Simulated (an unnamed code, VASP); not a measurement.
AlNi: VASP beside the unnamed code

INCAR

```
SYSTEM = AlNi
PREC     = Accurate       ! precision mode
ENCUT    = 520            ! plane-wave cutoff, eV
EDIFF    = 1E-6           ! SCF threshold, eV
ISMEAR   = -1             ! smearing method
SIGMA    = 0.1            ! smearing width, eV
LREAL    = .False.        ! projectors in reciprocal space
LASPH    = .True.         ! aspherical terms in the spheres
NELM     = 100            ! most SCF steps
ALGO     = Normal         ! electronic algorithm
ISIF     = 2              ! what is computed and relaxed
LWAVE    = .False.        ! write WAVECAR
LCHARG   = .False.        ! write CHGCAR
LDIPOL   = .True.       
IDIPOL   = 3            
DIPOL    = 0.5 0.5 0.500
GGA      = CA             ! functional
NBANDS   = 28             ! bands
```

File KPOINTS:

```
regular mesh
0
Gamma
  13 9 1
  0 0 0
```

The input POSCAR:

```
AlNi
1.0
    2.8328540745      0.0000000000      0.0000000000
    0.0000000000      4.0062606523      0.0000000000
    0.0000000000      0.0000000000     15.1796000000
Ni Al
3 3
Direct
    0.7500000000      0.2500000000      0.3761210837
    0.7500000000      0.7500000000      0.5000000234
    0.7500000000      0.2500000000      0.6238788613
    0.2500000000      0.7500000000      0.3623280850
    0.2500000000      0.2500000000      0.4999999727
    0.2500000000      0.7500000000      0.6376719150
```

Input for the unnamed code:

```yaml
crystal:
  lattice:
    - [2.8328540745, 0.0, 0.0]
    - [0.0, 4.0062606523, 0.0]
    - [0.0, 0.0, 15.1796]
  atoms:
    - { symbol: Ni, position: [0.75, 0.25, 0.3761210837] }
    - { symbol: Al, position: [0.25, 0.75, 0.362328085] }
    - { symbol: Ni, position: [0.75, 0.75, 0.5000000234] }
    - { symbol: Al, position: [0.25, 0.25, 0.4999999727] }
    - { symbol: Ni, position: [0.75, 0.25, 0.6238788613] }
    - { symbol: Al, position: [0.25, 0.75, 0.637671915] }
kpoints:
  mp_grid: { grid: [13, 9, 1] }
scf:
  occupations: { method: fermi_dirac, width: 0.1 }
hamiltonian:
  xc: lda
  pseudopotentials: { kind: all_electron, lapw: { basis_error: 0.001 } }
output:
  forces: true
  stress: true
  eigenvalues: true
efield:
  axis: 3
  amplitude: 0
  dipole_correction: true
```

Alike in both runs: task single point; functional LDA; k mesh 13 × 9 × 1; occupations fermi-dirac, width 0.1 eV; no spin polarisation.

|  | VASP | unnamed code |
| --- | --- | --- |
| version | VASP 6.6.1 | unnamed code |
| potentials or method | VASP PAW LDA potentials, release 64 (Ni, Al), cutoff 520 eV | all-electron LAPW, scalar-relativistic |

```csv
,VASP,unnamed code,unnamed code less VASP
rms of the force components (eV/Å),0.009,0.003,-0.0065
```

LDA's correlation is that of Perdew and Zunger in VASP and of Perdew and Wang (1992) in the unnamed code. The unnamed code ran all-electron here, and VASP with PAW potentials. The unnamed code's warnings: vacuum density over bound.

Time and hardware:

|  | VASP | unnamed code |
| --- | --- | --- |
| wall time | not given | 42 s |
| run on | 1 core | 3 threads |
| processor | Intel Xeon Platinum 8488C (Sapphire Rapids) | Intel Xeon Platinum 8488C (Sapphire Rapids) |
| launch command | `mpirun -np 1 vasp_std > vasp.out` | `dft run input.yaml --threads 3 --pin off --max-ram 9216MiB --backend cpu --events-out ev --progress --plain --runs-dir out` |

Each time is that of a single run on a host shared with other jobs, which can slow it. A run may also have computed things that aren't shown. The unnamed code was a development build.
